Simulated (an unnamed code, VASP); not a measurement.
# Rb in VASP and in the unnamed code

```
Rb
1.0
    -2.68596    2.68596    2.68596
     2.68596   -2.68596    2.68596
     2.68596    2.68596   -2.68596
Rb
1
Direct
  0.00000 0.00000 0.00000
```

Alike in both runs: task single point; functional LDA; k mesh 8 × 8 × 8; occupations fermi-dirac, width 0.01 eV; no spin polarisation.

|  | VASP | unnamed code |
| --- | --- | --- |
| version | VASP 6.6.1 | unnamed code |
| potentials or method | VASP PAW LDA potentials, release 64 (Rb_sv), cutoff 520 eV | plane waves (420 eV) with PAW, scalar-relativistic |
| valence electrons in the cell | 9 | 9 |

```tsv
	VASP	unnamed code	unnamed code less VASP
pressure (GPa)	0.0	0.0	0.00
```

LDA's correlation is that of Perdew and Zunger in VASP and of Perdew and Wang (1992) in the unnamed code.

Time and hardware:

|  | VASP | unnamed code |
| --- | --- | --- |
| wall time | not given | 0.62 s |
| run on | 1 core | 2 threads |
| processor | Intel Xeon 6975P-C | Arm Neoverse V2 |
| launch command | `mpirun -np 1 vasp_std > vasp.out` | `dft run input.yaml --threads 2 --pin off --max-ram 5120MiB --backend cpu --events-out ev --progress --plain --runs-dir out` |

Each run was timed once on a shared host, so it is rough. A time includes anything else that the run computed. The unnamed code was a development build.
